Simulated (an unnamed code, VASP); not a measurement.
# BAs in VASP and in the unnamed code

Contents of POSCAR:

```
BAs
1.0
    0.0389016854      2.3829319374      2.3829319374
    2.3829319374      0.0389016854      2.3829319374
    2.3829319374      2.3829319374      0.0389016854
B As
1 1
Direct
    0.0007143549      0.0007143549      0.0007143549
    0.2492856451      0.2492856451      0.2492856451
```

INCAR.step1

```
SYSTEM = BAs
ALGO     = Normal         ! electronic algorithm
EDIFF    = 1E-4           ! SCF threshold, eV
ENCUT    = 520            ! plane-wave cutoff, eV
GGA      = PE             ! functional
ISMEAR   = 0              ! smearing method
LASPH    = .True.         ! aspherical terms in the spheres
LCHARG   = .False.        ! write CHGCAR
LREAL    = .False.        ! projectors in reciprocal space
LWAVE    = .True.         ! write WAVECAR
NBANDS   = 11             ! bands
NELM     = 100            ! most SCF steps
PREC     = Accurate       ! precision mode
SIGMA    = 0.01           ! smearing width, eV
```

File INCAR.step2:

```
SYSTEM = BAs
ALGO     = Normal         ! electronic algorithm
EDIFF    = 1E-6           ! SCF threshold, eV
ENCUT    = 520            ! plane-wave cutoff, eV
ISIF     = 2              ! what is computed and relaxed
ISMEAR   = 0              ! smearing method
ISTART   = 1            
LASPH    = .True.         ! aspherical terms in the spheres
LCHARG   = .False.        ! write CHGCAR
LMIXTAU  = .True.       
LREAL    = .False.        ! projectors in reciprocal space
LWAVE    = .False.        ! write WAVECAR
METAGGA  = R2SCAN         ! meta-GGA
NBANDS   = 11             ! bands
NELM     = 100            ! most SCF steps
PREC     = Accurate       ! precision mode
SIGMA    = 0.01           ! smearing width, eV
```

File KPOINTS:

```
k-points
0
Gamma
  10 10 10
  0 0 0
```

Input for the unnamed code:

```yaml
crystal:
  lattice:
    - [0.0389016854, 2.3829319374, 2.3829319374]
    - [2.3829319374, 0.0389016854, 2.3829319374]
    - [2.3829319374, 2.3829319374, 0.0389016854]
  atoms:
    - { symbol: B, position: [0.0007143549, 0.0007143549, 0.0007143549] }
    - { symbol: As, position: [0.2492856451, 0.2492856451, 0.2492856451] }
kpoints:
  mp_grid: { grid: [10, 10, 10] }
  band_path:
    path:
      - [0.0, 0.0, 0.0]
      - [-0.5, -0.5, 0.0]
      - [-0.375, -0.375, 0.25]
      - [-0.375, 0.0, 0.375]
      - [0.0, 0.0, 0.5]
      - [-0.5, -0.25, 0.25]
      - [-0.001302, 0.40625, 0.40625]
    npoints: 1
hamiltonian:
  xc: r2scan
scf:
  occupations: { method: fixed }
  n_extra_bands: 4
output:
  forces: true
  stress: true
  eigenvalues: true
  write_density: true
  write_potential: true
  elf: true
  volumetric_format: npy
```

Change from the starting cell: epitaxial_111 strain -2.0%.

Alike in both runs: task single point; functional r2SCAN; k mesh 10 × 10 × 10; no spin polarisation.

|  | VASP | unnamed code |
| --- | --- | --- |
| version | VASP 6.6.1 | unnamed code |
| potentials or method | VASP PAW PBE potentials, release 64 (B, As) | plane waves, PAW |
| plane-wave cutoff (eV) | 520 | 500 |
| occupations | gaussian, width 0.01 eV | fixed |
| valence electrons in the cell | 8 | 18 |

VASP gave:

| Property | Result |
| --- | --- |
| gap on the k mesh at the Fermi level (eV) | 1.23 |
| pressure (GPa) | 5.9 |
| traceless stress, the component that is largest in VASP (GPa) | -2.80 |
| rms of the force components (eV/Å) | 0.004 |

Q: What did the unnamed code give for the same quantities?

A: gap on the k mesh at the Fermi level (eV): 1.24; pressure (GPa): 5.5; traceless stress, the component that is largest in VASP (GPa): -2.79; rms of the force components (eV/Å): 0.001.

VASP's potentials were made for PBE, not for r2SCAN. Atom by atom the forces differ by 0.003 eV/Å (rms over components). VASP's potentials hold 8 valence electrons a cell and the unnamed code's 18, so a difference there can come from the potentials and not from the codes.

How long it took:

|  | VASP | unnamed code |
| --- | --- | --- |
| wall time | not given | 4.5 s |
| run on | 1 core | 2 threads |
| processor | Intel Xeon 6975P-C (Granite Rapids) | AMD EPYC 7R13 (Zen 3) |
| launch command | `mpirun -np 1 vasp_std > vasp.out` | `dft run input.yaml --threads 2 --pin off --max-ram 29491MiB --backend cpu --events-out ev --progress --plain --runs-dir out` |

Each run was timed once on a host shared with other jobs, which can slow it. A run may also have computed things that aren't shown. The unnamed code was a development build. These times show the scale of the cost.
